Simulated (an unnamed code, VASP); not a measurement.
Two plane-wave programs on Be2ZnTe2Se

```
Be Zn Te Se
1.0
     3.61083    0.00000    0.00000
     0.00000    3.61083    0.00000
     0.00000    0.00000    9.88900
Be Zn Te Se
2 1 2 1
Direct
  0.50000 0.00000 0.79618
  0.00000 0.50000 0.20382
  0.50000 0.50000 0.00000
  0.50000 0.00000 0.33952
  0.00000 0.50000 0.66048
  0.00000 0.00000 0.00000
```

Change from the starting cell: species swapped into the Zr2SiTe2As type (P-4m2, No. 115).

Alike in both runs: task relaxation of cell and atoms; functional PBE; k mesh 6 × 6 × 2; occupations gaussian, width 0.1 eV; no spin polarisation.

```csv
,VASP,unnamed code
version,VASP 6.6.1,unnamed code
potentials or method,"VASP PAW PBE potentials, release 64 (Be, Zn, Te, Se)","scalar-relativistic, plane waves, PAW"
plane-wave cutoff (eV),600,420
valence electrons in the cell,34,64
```

|  | VASP | unnamed code | unnamed code less VASP |
| --- | --- | --- | --- |
| gap on the k mesh at the Fermi level, each at its own relaxed structure (eV) | none | none | - |
| relaxed volume (Å³/atom) | 30.48 | 24.06 | -6.421 |
| relaxed length of the cell vector where the two differ most in proportion (Å) | 14.311 | 11.241 | -3.0697 |

A gap of «none» marks a metal or a gap that the smearing closes. VASP's potentials hold 34 valence electrons a cell and the unnamed code's 64, so a difference there can come from the potentials and not from the codes.

Spin-orbit coupling is off throughout. Noted on VASP's run: the volume moved by over 15 %.

Run times:

|  | VASP | unnamed code |
| --- | --- | --- |
| wall time | not given | 8.7 min |
| run on | 1 core | 1 thread |
| processor | Intel Xeon Platinum 8488C (Sapphire Rapids) | AMD EPYC (Zen 3) |
| launch command | `mpirun -np 1 vasp_std > vasp.out` | `dft run input.yaml --threads 1 --pin off --max-ram 2560MiB --backend cpu --events-out ev --progress --plain --runs-dir out` |

Each run was timed once on a host shared with other jobs, which can slow it. The unnamed code's time covers its whole relaxation, of 19 steps. The unnamed code was a development build.
